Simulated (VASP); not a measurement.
# C in VASP: notebook, part 2 of 2

VASP 6.6.1.

## (4) Single point, HSE06 (shear xy strain +4.0%)

File POSCAR:

```
C
1.0
    0.0356024828      1.7801241423      1.7801241423
    1.7801241423      0.0356024828      1.7801241423
    1.8157266251      1.8157266251      0.0000000000
C
2
Direct
    0.0003241745      0.0003241745     -0.0003241745
    0.2496758255      0.2496758255      0.2503241745
```

File INCAR.step1:

```
SYSTEM = C
PREC = Accurate
ENCUT = 520
EDIFF = 1E-5
ISMEAR = 0
SIGMA = 0.01
LREAL = .FALSE.
LASPH = .TRUE.
NELM = 100
ALGO = Normal
ISIF = 2
LWAVE = .TRUE.
LCHARG = .FALSE.
NBANDS = 11
GGA = PE
```

File INCAR.step2:

```
SYSTEM = C
PREC = Accurate
ENCUT = 520
EDIFF = 1E-6
ISMEAR = 0
SIGMA = 0.01
LREAL = .FALSE.
LASPH = .TRUE.
NELM = 100
ALGO = Normal
ISIF = 2
LWAVE = .FALSE.
LCHARG = .FALSE.
GGA = PE
LHFCALC = .TRUE.
HFSCREEN = 0.2079
PRECFOCK = Normal
NBANDS = 11
ISTART = 1
```

File KPOINTS:

```
regular mesh
0
G
  8 8 8
  0 0 0
```

Potentials or basis: VASP PAW PBE potentials, release 64 (C).

The run is started by

```console
cat potpaw_PBE.64/C/POTCAR > POTCAR
cp INCAR.step1 INCAR
mpirun -np 1 vasp_std > vasp.out
cp INCAR.step2 INCAR
mpirun -np 1 vasp_std > vasp.out
```

OUTCAR:

```text
SYSTEM = C
   PREC = Accurate
   ENCUT = 520
   EDIFF = 1E-6
   ISMEAR = 0
   LREAL = .FALSE.
   LASPH = .TRUE.
   NELM = 100
   ISIF = 2
   GGA = PE
   LHFCALC = .TRUE.
   HFSCREEN = 0.2079
   PRECFOCK = Normal
   ISTART = 1

 ion  position               nearest neighbor table
   1  0.000  0.000  1.000-   2 1.52   2 1.52   2 1.56   2 1.56
   2  0.250  0.250  0.250-   1 1.52   1 1.52   1 1.56   1 1.56

  LATTYP: Found a body centered orthorhombic cell.
[... 537 lines left out ...]
 [... further k-points ...]

------------------------ aborting loop because EDIFF is reached ----------------------------------------

  FORCE on cell =-STRESS in cart. coord.  units (eV):
  Direction    XX          YY          ZZ          XY          YZ          ZX
  --------------------------------------------------------------------------------------
  -------------------------------------------------------------------------------------
  Total       -0.2627816     -0.2627816     -0.3315599     -1.6810985      0.0000000      0.0000000
  in kB      -37.3334698    -37.3334698    -47.1048359   -238.8342627      0.0000000      0.0000000
  external PRESSURE =     -40.5905918 kB  Pullay stress =       0.0000000 kB

 VOLUME and BASIS-vectors are now :
 -----------------------------------------------------------------------------
  energy-cutoff  :      520.00
  volume of cell :       11.28
      direct lattice vectors                 reciprocal lattice vectors
     0.035602483  1.780124142  1.780124142    -0.286611517  0.286611517  0.280879287
     1.780124142  0.035602483  1.780124142     0.286611517 -0.286611517  0.280879287
     1.815726625  1.815726625  0.000000000     0.275371850  0.275371850 -0.280879287

 POSITION                                       TOTAL-FORCE (eV/Angst)
 -----------------------------------------------------------------------------------
      1.81573      1.81573      0.00115         0.000000      0.000000      0.056122
      0.90786      0.90786      0.88891        -0.000000     -0.000000     -0.056122
 -----------------------------------------------------------------------------------
    total drift:                               -0.000000      0.000000      0.000000

  FREE ENERGIE OF THE ION-ELECTRON SYSTEM (eV)
  ---------------------------------------------------
  free  energy   TOTEN  =       -21.0173987756 eV

  energy  without entropy=      -21.0173987756  energy(sigma->0) =      -21.01739878
```

OSZICAR.step1:

```text
N       E                     dE             d eps       ncg     rms          rms(c)
DAV:   1     0.591757953867E-01    0.59176E-01   -0.48157E+03  2176   0.719E+02
DAV:   2    -0.184350220659E+02   -0.18494E+02   -0.17797E+02  2694   0.120E+02
DAV:   3    -0.188052064735E+02   -0.37018E+00   -0.36950E+00  2414   0.134E+01
DAV:   4    -0.188058012124E+02   -0.59474E-03   -0.59473E-03  2267   0.674E-01
DAV:   5    -0.188058019356E+02   -0.72316E-06   -0.72317E-06  2400   0.218E-02    0.561E+00
DAV:   6    -0.183138728437E+02    0.49193E+00   -0.25855E-01  2153   0.359E+00    0.335E+00
DAV:   7    -0.181485703895E+02    0.16530E+00   -0.31617E-01  2246   0.402E+00    0.772E-01
DAV:   8    -0.181504127845E+02   -0.18424E-02   -0.89573E-03  2186   0.709E-01    0.435E-02
DAV:   9    -0.181504507218E+02   -0.37937E-04   -0.61446E-05  2515   0.637E-02    0.246E-02
DAV:  10    -0.181504720290E+02   -0.21307E-04   -0.15460E-05  2241   0.345E-02    0.524E-03
DAV:  11    -0.181504721990E+02   -0.17000E-06   -0.48869E-07  1120   0.646E-03
   1 F= -.18150472E+02 E0= -.18150472E+02  d E =-.195044-160
```

Run time: 36 min. Hardware: 1 thread of Intel Xeon Platinum 8259CL at 2.50GHz (Skylake/Cascade Lake), shared host; peak memory 0.23 GiB.

What came out:

| Quantity | Value |
| --- | --- |
| Free energy | -21.0174 eV |
| Pressure | -4.1 GPa |
| Largest force | 0.056 eV/Å |
| Band gap on the k mesh | 5.07 eV (least direct gap 6.34 eV) |

Forces on the atoms (eV/Å):
```
C    0.000  0.000  0.056
C    0.000  0.000 -0.056
```

Stress tensor (GPa, compression positive):
```
 -3.73 -23.88   0.00
-23.88  -3.73   0.00
  0.00   0.00  -4.71
```

Levels at points of the mesh, in eV from the valence-band top:
```csv
k point,band 2,band 3,band 4,band 5,band 6,band 7
"(0.00, 0.00, 0.00)",-0.07,-0.05,0.00,6.34,6.86,7.58
"(0.50, 0.00, 0.00)",-14.74,-3.36,-3.24,9.58,9.64,10.46
"(0.50, 0.50, 0.00)",-13.92,-7.36,-6.50,5.08,6.74,19.22
"(0.00, 0.00, 0.50)",-14.70,-2.95,-2.89,9.67,10.46,11.03
"(0.50, 0.00, 0.50)",-14.15,-6.93,-6.93,5.89,5.89,19.17
```

Caveat: the cell differs from its parent crystal (shear xy strain +4.0%); the cell stands under tension; the PAW data sets were made with another functional, which shifts forces and pressure a little. A k mesh can miss the band edges.

## (5) The runs side by side

| cell | gap on the mesh (eV) | pressure (GPa) | largest force (eV/Å) |
| --- | --- | --- | --- |
| a = 2.530, b = 2.530, c = 2.517 Å, angles 60.2, 60.2, 59.7°, 2 atoms, atomic positions A | 5.13 | -9.3 | - |
| a = 2.560 Å, angles 58.9°, 2 atoms, atomic positions A | 5.20 | -15.2 | 0.04 |
| a = 2.518, b = 2.518, c = 2.568 Å, angles 59.3, 59.3, 58.7°, 2 atoms, atomic positions B | 5.07 | -4.1 | 0.06 |

Alike in all rows: task single point; level HSE06; potentials or basis VASP PAW PBE potentials, release 64 (C); no spin polarisation; k mesh 8 × 8 × 8; cutoff (eV) 520; smearing gaussian 0.01 eV.

Caveats: the PAW data sets were made with another functional, which shifts forces and pressure a little; the cell stands under tension (at least some runs); the stress differs along the axes, from -16 to -6 GPa (at least some runs).

Absolute energies hang on the potentials; compare differences alone.
